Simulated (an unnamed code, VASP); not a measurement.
# Sr2Hf2W: VASP beside the unnamed code

```
Sr Hf W
1.0
     3.42609    0.00000    0.00000
    -1.71304    2.96708    0.00000
     0.00000    0.00000   13.63854
Sr Hf W
2 2 1
Direct
  0.00000 0.00000 0.01437
  0.33333 0.66667 0.74017
  0.00000 0.00000 0.34142
  0.66667 0.33333 0.52091
  0.33333 0.66667 0.20113
```

Alike in both runs: functional PBE; k mesh 12 × 12 × 4; occupations gaussian, width 0.1 eV; no spin polarisation.

The unnamed code relaxed the structure, and its values are those at the end. VASP's run is a single point on that final structure, the one shown.

|  | VASP | unnamed code |
| --- | --- | --- |
| version | VASP 6.6.1 | unnamed code |
| potentials or method | VASP PAW PBE potentials, release 64 (Sr_sv, Hf_pv, W_sv) | scalar-relativistic, plane waves, PAW |
| plane-wave cutoff (eV) | 520 | 420 |
| valence electrons in the cell | 54 | 86 |

VASP gave:

```
gap on the k mesh at the Fermi level (eV) : none
pressure (GPa)                            : -0.1
rms of the force components (eV/Å)        : 0.016
```

Q: Estimate the unnamed code's values.

A: gap on the k mesh at the Fermi level (eV): none; pressure (GPa): 0.0; rms of the force components (eV/Å): 0.003.

A gap of «none» marks a metal or a gap that the smearing closes. VASP's potentials hold 54 valence electrons a cell and the unnamed code's 86, so a difference there can come from the potentials and not from the codes.

Spin-orbit coupling is off throughout.

Run times:

- unnamed code: 203 s of wall time on 1 thread of an Arm Neoverse V2, started by `dft run input.yaml --threads 1 --pin off --max-ram 2560MiB --backend cpu --events-out ev --progress --plain --runs-dir out`.

Each time is that of a single run on a host shared with other jobs, which can slow it. The unnamed code's time covers its whole relaxation, of 4 steps. The unnamed code was a development build.
